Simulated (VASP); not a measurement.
# BP in VASP: single point with PBE+D3(BJ)

Aim: the single point of BP with PBE+D3(BJ).

Program: VASP 6.6.1. These are calculated values, not measurements. Logs are shortened: lines on timing, memory, paths and dates and some standing lists are left out, and cuts for length are marked.

**1. The cell of the first run**

The cell holds a slab with vacuum, 4 atoms: a = 3.206 Å, b = 3.206 Å, c = 17.500 Å, α = 90.00°, β = 90.00°, γ = 120.00°.

**2. Single point, PBE+D3(BJ) (layers slid over each other, then relaxed in part)**

INCAR

```
PREC = Accurate ; ENCUT = 420
EDIFF = 1E-6 ; ISMEAR = 0
SIGMA = 0.05 ; LREAL = False
LASPH = True ; NELM = 120
ALGO = Normal ; ISIF = 2
LWAVE = False ; LCHARG = False
LDIPOL = True ; IDIPOL = 3
DIPOL = 0.5 0.5 0.361 ; GGA = PE
IVDW = 12 ; NBANDS = 16
GGA_COMPAT = False ; NELMDL = -8
```

KPOINTS

```
Automatic mesh
0
Gamma
  9 9 1
```

POSCAR

```
BP
1.0
    3.2059828993      0.0000000000      0.0000000000
   -1.6029914496      2.7764626349      0.0000000000
    0.0000000000      0.0000000000     17.5000000000
B P
2 2
Direct
    0.3333333333      0.6666666667      0.2569708685
    0.3333333333      1.1666666666      0.4645573164
    0.6666666667      0.3333333334      0.2571428571
    0.6666666667      0.8333333333      0.4644148053
```

Potentials or basis: VASP PAW PBE potentials, release 64 (B, P).

The run is started by

```console
cat potpaw_PBE.64/B/POTCAR potpaw_PBE.64/P/POTCAR > POTCAR
mpirun -np 1 vasp_std > vasp.out
```

OUTCAR:

```text
PREC = Accurate
   ENCUT = 420
   EDIFF = 1E-6
   ISMEAR = 0
   LREAL = False
   LASPH = True
   NELM = 120
   ISIF = 2
   GGA = PE
   IVDW = 12
   NELMDL = -8
 IVDW          = 12

 ion  position               nearest neighbor table
   1  0.333  0.667  0.257-   3 1.85   3 1.85   3 1.85
   2  0.333  0.167  0.465-   4 1.85   4 1.85   4 1.85
   3  0.667  0.333  0.257-   1 1.85   1 1.85   1 1.85
   4  0.667  0.833  0.464-   2 1.85   2 1.85   2 1.85

  LATTYP: Found a hexagonal cell.
 ALAT       =     3.2059828993
 C/A-ratio  =     5.4585443995

  Lattice vectors:

 A1 = (   3.2059828993,   0.0000000000,   0.0000000000)
 A2 = (  -1.6029914496,   2.7764626349,   0.0000000000)
 A3 = (   0.0000000000,   0.0000000000,  17.5000000000)

Analysis of symmetry for initial positions (statically):
=====================================================================
 Subroutine PRICEL returns:
 Original cell was already a primitive cell.

 Routine SETGRP: Setting up the symmetry group for a
 hexagonal supercell.

 Subroutine GETGRP returns: Found  2 space group operations
 (whereof  2 operations were pure point group operations)
 out of a pool of 24 trial point group operations.

The static configuration has the point symmetry C_1h.

Analysis of symmetry for dynamics (positions and initial velocities):
=====================================================================
 Subroutine PRICEL returns:
 Original cell was already a primitive cell.

 Routine SETGRP: Setting up the symmetry group for a
 hexagonal supercell.

 Subroutine GETGRP returns: Found  2 space group operations
 (whereof  2 operations were pure point group operations)
 out of a pool of 24 trial point group operations.

The dynamic configuration has the point symmetry C_1h.

 Subroutine INISYM returns: Found  2 space group operations
 (whereof  2 operations are pure point group operations),
 and found     1 'primitive' translations

----------------------------------------------------------------------------------------

                                     Primitive cell

  volume of cell :     155.7726

  direct lattice vectors                    reciprocal lattice vectors
     3.205982899  0.000000000  0.000000000     0.311916823  0.180085262  0.000000000
    -1.602991450  2.776462635  0.000000000     0.000000000  0.360170523  0.000000000
     0.000000000  0.000000000 17.500000000     0.000000000  0.000000000  0.057142857

  length of vectors
     3.205982899  3.205982899 17.500000000     0.360170523  0.360170523  0.057142857

  position of ions in fractional coordinates (direct lattice)
     0.333333333  0.666666667  0.256970868
     0.333333333  0.166666667  0.464557316
     0.666666667  0.333333333  0.257142857
     0.666666667  0.833333333  0.464414805

  ion indices of the primitive-cell ions
   primitive index   ion index
                 1           1
                 2           2
                 3           3
                 4           4

----------------------------------------------------------------------------------------

 KPOINTS: Automatic mesh

Automatic generation of k-mesh.
 Grid dimensions read from file:
 generate k-points for:    9    9    1

 Generating k-lattice:

  Cartesian coordinates                     Fractional coordinates (reciprocal lattice)
     0.034657425  0.020009474  0.000000000     0.111111111  0.000000000  0.000000000
     0.000000000  0.040018947  0.000000000     0.000000000  0.111111111  0.000000000
     0.000000000  0.000000000  0.057142857     0.000000000  0.000000000  1.000000000

  Length of vectors
     0.040018947  0.040018947  0.057142857

  Shift w.r.t. Gamma in fractional coordinates (k-lattice)
     0.000000000  0.000000000  0.000000000

 Subroutine IBZKPT returns following result:
 ===========================================

 Found     25 irreducible k-points:

 Following reciprocal coordinates:
            Coordinates               Weight
  0.000000  0.000000  0.000000      1.000000
  0.111111  0.000000  0.000000      2.000000
  0.000000  0.111111  0.000000      4.000000
  0.222222  0.000000  0.000000      2.000000
  0.000000  0.222222  0.000000      4.000000
  0.333333  0.000000  0.000000      2.000000
[... 16 lines left out ...]
 -0.222222 -0.444444  0.000000      4.000000
  0.444444  0.333333  0.000000      4.000000
   k-points           NKPTS =     25   k-points in BZ     NKDIM =     25   number of bands    NBANDS=     16
   number of dos      NEDOS =    301   number of ions     NIONS =      4
   total plane-waves  NPLWV =  69120
   dimension x,y,z NGX =    24 NGY =   24 NGZ =  120
   dimension x,y,z NGXF=    48 NGYF=   48 NGZF=  240
   ions per type =               2   2
   NGX,Y,Z   is equivalent  to a cutoff of  12.45, 12.45, 11.40 a.u.
   NGXF,Y,Z  is equivalent  to a cutoff of  24.89, 24.89, 22.80 a.u.
 SYSTEM =  unknown system
   PREC   = accura    normal or accurate (medium, high low for compatibility)
   ISTART =      0    job   : 0-new  1-cont  2-samecut
   ICHARG =      2    charge: 1-file 2-atom 10-const
   ISPIN  =      1    spin polarized calculation?
   LNONCOLLINEAR =      F non collinear calculations
   LSORBIT =      F    spin-orbit coupling
   LASPH  =      T    aspherical Exc in radial PAW
   ENCUT  =  420.0 eV  30.87 Ry    5.56 a.u.   5.36  5.36 29.24*2*pi/ulx,y,z
   NELM   =    120;   NELMIN=  2; NELMDL= -8     # of ELM steps
   EDIFF  = 0.1E-05   stopping-criterion for ELM
   LREAL  =      F    real-space projection
   EDIFFG = 0.1E-04   stopping-criterion for IOM
   NSW    =      0    number of steps for IOM
   IBRION =     -1    ionic relax: 0-MD 1-quasi-New 2-CG
   NFREE  =      0    steps in history (QN), initial steepest desc. (CG)
   ISIF   =      2    stress and relaxation
   ISYM   =      2    0-nonsym 1-usesym 2-fastsym
   POTIM  = 0.5000    time-step for ionic-motion
   TEBEG  =    0.0;   TEEND  =   0.0 temperature during run
   PSTRESS=    0.0 pullay stress
   NELECT =      16.0000    total number of electrons
   NUPDOWN=      -1.0000    fix difference up-down
   EMIN   =  10.00;   EMAX   =-10.00  energy-range for DOS
   EFERMI =   0.00;   METHOD = LEGACY
   ISMEAR =     0;   SIGMA  =   0.05  broadening in eV -4-tet -1-fermi 0-gaus
   EFERMI_NEDOS =   21; number of points for ismear=-14 and -15
   IALGO  =     38    algorithm
   IMIX   =      4    mixing-type and parameters
     AMIX     =   0.40;   BMIX     =  1.00
     AMIX_MAG =   1.60;   BMIX_MAG =  1.00
  volume/ion in A,a.u.               =      38.94       262.80
  Fermi-wavevector in a.u.,A,eV,Ry     =   0.766686  1.448827  7.997615  0.587808
  Thomas-Fermi vector in A             =   1.867079
   LORBIT       =      0    0 simple, 1 ext, 2 COOP (PROOUT), +10 PAW based schemes
   GGA     = PE    functional components
   LHFCALC =     F    Hartree Fock is set to
   AEXX    =    0.0000 exact exchange contribution
   IVDW    =    12    specifies the selected vdW correction
   LEPSILON=     F    determine dielectric tensor
   LRPA    =     F    only Hartree local field effects (RPA)
 non-spin polarized calculation
 Gauss-broadening in eV      SIGMA  =   0.05
  energy-cutoff  :      420.00
  volume of cell :      155.77
 maximum number of plane-waves:      3119
 NGX is ok and might be reduce to    24
   NGX = 11   NGY = 11   NGZ = 59

 dipolmoment           0.000000      0.000000     -0.000000 electrons x Angstroem

 number of electron      16.0000002 magnetization

 dipolmoment           0.000000      0.000000      0.000012 electrons x Angstroem

 Free energy of the ion-electron system (eV)
  ---------------------------------------------------
  ext. energy  EPLUGINS =         0.00000000
  ---------------------------------------------------
  free energy    TOTEN  =       -24.30620565 eV

  energy without entropy =      -24.30620565  energy(sigma->0) =      -24.30620565

 E-fermi :  -1.1691     XC(G=0):  -4.3530

 val. band max:       -1.4391259542   @ k =   0.3333   0.3333   0.0000
 cond. band min:      -0.6513498973   @ k =   0.3333   0.3333   0.0000
 fundamental gap:      0.7877760569
 Fermi energy:        -1.1691297177

 k-point     1 :       0.0000    0.0000    0.0000
  band No.  band energies     occupation
      1     -15.2829      2.00000
      2     -15.0699      2.00000
      3      -6.2480      2.00000
      4      -4.9769      2.00000
      5      -3.1354      2.00000
      6      -3.1148      2.00000
[... 8 lines left out ...]
     15       3.8572      0.00000
     16       4.1488      0.00000

 k-point     2 :       0.1111    0.0000    0.0000
  band No.  band energies     occupation
      1     -15.0937      2.00000
      2     -14.8825      2.00000
      3      -6.0407      2.00000
      4      -4.7781      2.00000
      5      -4.0380      2.00000
      6      -3.9838      2.00000
[... 8 lines left out ...]
     15       4.1705      0.00000
     16       5.0662      0.00000

 k-point     3 :       0.0000    0.1111    0.0000
  band No.  band energies     occupation
      1     -15.0934      2.00000
      2     -14.8828      2.00000
      3      -6.0395      2.00000
      4      -4.7800      2.00000
      5      -4.0463      2.00000
      6      -3.9752      2.00000
[... 8 lines left out ...]
     15       4.1816      0.00000
     16       4.9856      0.00000

 k-point     4 :       0.2222    0.0000    0.0000
  band No.  band energies     occupation
      1     -14.5358      2.00000
      2     -14.3305      2.00000
      3      -5.9635      2.00000
      4      -5.8608      2.00000
      5      -5.4257      2.00000
      6      -4.1891      2.00000
[... 8 lines left out ...]
     15       4.8976      0.00000
     16       5.7854      0.00000

 k-point     5 :       0.0000    0.2222    0.0000
  band No.  band energies     occupation
      1     -14.5342      2.00000
      2     -14.3320      2.00000
      3      -5.9670      2.00000
      4      -5.8611      2.00000
      5      -5.4149      2.00000
      6      -4.2022      2.00000
[... 8 lines left out ...]
     15       4.9034      0.00000
     16       5.8453      0.00000

 k-point     6 :       0.3333    0.0000    0.0000
  band No.  band energies     occupation
      1     -13.6552      2.00000
      2     -13.4600      2.00000
      3      -7.9886      2.00000
      4      -7.8502      2.00000
      5      -4.7724      2.00000
      6      -4.6886      2.00000
[... 8 lines left out ...]
     15       6.0332      0.00000
     16       7.5708      0.00000
[... 267 lines left out ...]
 k-point    21 :      -0.2222    0.4444    0.0000
  band No.  band energies     occupation
      1     -13.1400      2.00000
      2     -12.9747      2.00000
      3      -8.1702      2.00000
      4      -8.0347      2.00000
      5      -6.4038      2.00000
      6      -6.2995      2.00000
[... 8 lines left out ...]
     15       5.7975      0.00000
     16       5.9069      0.00000

 k-point    22 :       0.3333    0.2222    0.0000
  band No.  band energies     occupation
      1     -12.2288      2.00000
      2     -12.0733      2.00000
      3      -9.3012      2.00000
      4      -9.1853      2.00000
      5      -7.0602      2.00000
      6      -6.9865      2.00000
[... 8 lines left out ...]
     15       6.2471      0.00000
     16       7.4012      0.00000

 k-point    23 :      -0.2222   -0.4444    0.0000
  band No.  band energies     occupation
      1     -12.1939      2.00000
      2     -12.1100      2.00000
      3      -9.2893      2.00000
      4      -9.1947      2.00000
      5      -7.0784      2.00000
      6      -6.9703      2.00000
[... 8 lines left out ...]
     15       6.4652      0.00000
     16       6.9344      0.00000

 k-point    24 :       0.4444    0.3333    0.0000
  band No.  band energies     occupation
      1     -12.2073      2.00000
      2     -12.0962      2.00000
      3      -9.2608      2.00000
      4      -9.2249      2.00000
      5      -7.0630      2.00000
      6      -6.9838      2.00000
[... 8 lines left out ...]
     15       6.3938      0.00000
     16       6.9585      0.00000

 [... further k-points ...]

------------------------ aborting loop because EDIFF is reached ----------------------------------------

 vacuum level on the upper side and lower side of the slab       (xc-potential included)        -0.119        -0.119

 Edisp (eV)   -0.70957

 E8    (eV) :    -0.2679

  FORCE on cell =-STRESS in cart. coord.  units (eV):
  Direction    XX          YY          ZZ          XY          YZ          ZX
  --------------------------------------------------------------------------------------
  -------------------------------------------------------------------------------------
  Total      -0.37778    -0.28555    -0.01543    -0.07987     0.00005     0.00009
  in kB      -3.88555    -2.93698    -0.15872    -0.82148     0.00056     0.00097
  external pressure =       -2.33 kB  Pullay stress =        0.00 kB

 VOLUME and BASIS-vectors are now :
 -----------------------------------------------------------------------------
  energy-cutoff  :      420.00
  volume of cell :      155.77
      direct lattice vectors                 reciprocal lattice vectors
     3.205982899  0.000000000  0.000000000     0.311916823  0.180085262  0.000000000
    -1.602991450  2.776462635  0.000000000     0.000000000  0.360170523  0.000000000
     0.000000000  0.000000000 17.500000000     0.000000000  0.000000000  0.057142857

 POSITION                                       TOTAL-FORCE (eV/Angst)
 -----------------------------------------------------------------------------------
     -0.00000      1.85098      4.49699         0.000877      0.000507      0.001050
      0.80150      0.46274      8.12975         0.000870      0.000502      0.000266
      1.60299      0.92549      4.50000        -0.000903     -0.000522     -0.001406
      0.80150      2.31372      8.12726        -0.000843     -0.000487      0.000090
 -----------------------------------------------------------------------------------
    total drift:                                0.000001      0.000001     -0.000169

  FREE ENERGIE OF THE ION-ELECTRON SYSTEM (eV)
  ---------------------------------------------------
  free  energy   TOTEN  =       -25.0157749395 eV

  energy  without entropy=      -25.0157749395  energy(sigma->0) =      -25.01577494

 vacuum level on the upper side and lower side of the slab         3.594         3.596
```

Wall time 1.7 min (1 thread of Intel Xeon 8481C, shared host); peak memory 0.26 GiB.

What came out:

```
Free energy                : -25.0158 eV
Band gap on the k mesh     : 0.79 eV
Dispersion energy per atom : -0.177 eV
```

Levels at points of the mesh, in eV from the valence-band top:
| k point | band 6 | band 7 | band 8 | band 9 | band 10 | band 11 |
| --- | --- | --- | --- | --- | --- | --- |
| (0.00, 0.00, 0.00) | -1.68 | -1.65 | -1.63 | 3.78 | 4.58 | 4.59 |

Caveat: the cell differs from its parent crystal (layers slid over each other, then relaxed in part); semilocal functionals underestimate gaps, and a narrow one can read as zero.
